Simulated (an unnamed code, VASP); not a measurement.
**Two plane-wave programs on B**

```
B
1.0
     2.87576   -0.02125    0.00232
    -1.39443    5.60764   -0.01978
    -0.01336   -1.09706    5.79362
B
12
Direct
  0.64383 0.61962 0.58741
  0.87637 0.08619 0.01174
  0.29254 0.91851 0.98069
  0.51090 0.35383 0.38298
  0.76683 0.86904 0.18304
  0.16086 0.65414 0.75504
  0.77982 0.89556 0.74415
  0.79726 0.92473 0.46865
  0.14871 0.62954 0.05000
  0.02106 0.37439 0.16779
  0.37153 0.07375 0.44461
  0.62323 0.57855 0.23992
```

Alike in both runs: functional PBEsol; k mesh 12 × 8 × 6; occupations gaussian, width 0.1 eV; no spin polarisation.

The unnamed code relaxed the structure, and its values are those at the end. VASP's run is a single point on that final structure, the one shown.

|  | VASP | unnamed code |
| --- | --- | --- |
| version | VASP 6.6.1 | unnamed code |
| potentials or method | VASP PAW PBE potentials, release 64 (B) | scalar-relativistic, plane waves, PAW |
| plane-wave cutoff (eV) | 520 | 420 |
| valence electrons in the cell | 36 | 36 |

|  | VASP | unnamed code | unnamed code less VASP |
| --- | --- | --- | --- |
| gap on the k mesh at the Fermi level (eV) | none | none | - |
| pressure (GPa) | 0.3 | 0.0 | -0.29 |
| rms of the force components (eV/Å) | 0.009 | 0.001 | -0.0078 |

VASP's potentials were made for PBE, not for PBEsol. A gap of «none» marks a metal or a gap that the smearing closes.
